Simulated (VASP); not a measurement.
BeH2:

```
CELL_PARAMETERS angstrom
2.19407 -3.85339 0.00000
2.19407 3.85339 0.00000
0.00000 0.00000 4.15497
ATOMIC_POSITIONS crystal
Be 0.75000 0.25000 0.35541
Be 0.25000 0.75000 0.64459
Be 0.00000 0.00000 0.00000
Be 0.50000 0.50000 0.00000
H 0.00000 0.50000 0.50000
H 0.50000 0.00000 0.50000
H 0.87500 0.12500 0.17770
H 0.62500 0.37500 0.17770
H 0.12500 0.87500 0.82230
H 0.37500 0.62500 0.82230
H 0.25000 0.25000 0.00000
H 0.75000 0.75000 0.00000
```

The cell was generated, and may not be a known phase.

| Quantity | Value |
| --- | --- |
| Program | VASP 6.6.1 |
| Task | relaxation of cell and atoms |
| Functional | PBE |
| Potentials or basis | VASP PAW PBE potentials, release 64 (Be, H) |
| Cutoff | 600 eV |
| k mesh | 4 × 4 × 4 |
| Occupations | gaussian, width 0.1 eV |
| Spin | no spin polarisation |

At the start: pressure 59.6 GPa; volume 5.85 Å³/atom.

**Question.** How do energy, volume and symmetry change on relaxing?

**Answer.** Over 12 steps the energy falls by 625.1 meV/atom and the volume is 10.51 Å³/atom (+79.5 %); space group Cmme (No. 67, to 0.1 Å) before and after.

The path:
| step | energy change (eV) | largest force (eV/Å) | pressure (GPa) | volume (Å³) |
| --- | --- | --- | --- | --- |
| 1 | 0.0000 | 1.7126 | 59.61 | 70.26 |
| 2 | -5.9640 | 1.2850 | 17.95 | 94.68 |
| 3 | -6.8674 | 1.7288 | 7.24 | 108.91 |
| 4 | -6.9586 | 1.9520 | 3.94 | 115.44 |
| 5 | -7.2738 | 1.3069 | -0.62 | 124.25 |
| 6 | -7.3549 | 0.6216 | 0.53 | 121.21 |
| 7 | -7.4122 | 0.4758 | 0.42 | 122.33 |
| 8 | -7.4953 | 0.1190 | -0.01 | 125.67 |
| 9 | -7.4959 | 0.1344 | -0.06 | 125.98 |
| 10 | -7.5003 | 0.0933 | 0.08 | 125.94 |
| 11 | -7.5003 | 0.0921 | 0.07 | 125.94 |
| 12 | -7.5017 | 0.0068 | 0.07 | 126.09 |

Final structure:
```xyz
12
Lattice="2.7307 -4.7879 0.0000 2.7307 4.7879 0.0000 0.0000 0.0000 4.8220" Properties=species:S:1:pos:R:3 pbc="T T T"
Be    2.7307   -2.3939    1.7168
Be    2.7307    2.3939    3.1052
Be    0.0000    0.0000    0.0000
Be    2.7307    0.0000    0.0000
H     1.3653    2.3939    2.4110
H     1.3653   -2.3939    2.4110
H     2.7307   -3.5820    0.9547
H     2.7307   -1.2059    0.9547
H     2.7307    3.5820    3.8673
H     2.7307    1.2059    3.8673
H     1.3653    0.0000    0.0000
H     4.0960    0.0000    0.0000
```

Caveat: the volume moved by over 15 % at a fixed basis, so the end points are rough.

Timing: the PBE cell relaxation behind this (12 atoms in its input) took 4.8 min on one MPI rank of Intel Xeon 8481C. The command was `mpirun -np 1 vasp_std > vasp.out`. The host was shared with other jobs, which can slow a run.
